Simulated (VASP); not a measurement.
MgO, 2 atoms in the cell. It takes space group Pm-3m (No. 221, cubic). Conventional cell: a = 2.623 Å, b = 2.623 Å, c = 2.623 Å, α = 90.00°, β = 90.00°, γ = 90.00°. Mg (site symmetry m-3m) has 8 O at 2.27 Å and 6 Mg at 2.62 Å within 3.0 Å. Within 3.0 Å of O (site symmetry m-3m) lie 8 Mg at 2.27 Å and 6 O at 2.62 Å. 

| Quantity | Value |
| --- | --- |
| Program | VASP 6.6.1 |
| Task | single point |
| Functional | LDA |
| Potentials or basis | VASP PAW LDA potentials, release 64 (Mg_sv, O) |
| Cutoff | 840 eV |
| k mesh | 6 × 6 × 6 |
| Occupations | gaussian, width 0.01 eV |
| Spin | no spin polarisation |
| Dipole correction | no |
| Further INCAR settings | ALGO = Normal; EDIFF = 1e-06; NBANDS = 15 |

Potentials or basis: VASP PAW LDA potentials, release 64 (Mg_sv, O).

The run is started by

```console
$ cat potpaw_LDA.64/Mg_sv/POTCAR potpaw_LDA.64/O/POTCAR > POTCAR
$ mpirun -np 1 vasp_std > vasp.out
```

Hardware: 1 thread of AMD EPYC 7R13 Processor (Zen 3), with other jobs on the host.

How long does it take, and how much memory?

It took 8.8 s on 1 thread of AMD EPYC 7R13 Processor (Zen 3), on a shared host, peak memory 0.11 GiB. Counts: scf iterations 12, k points 20.
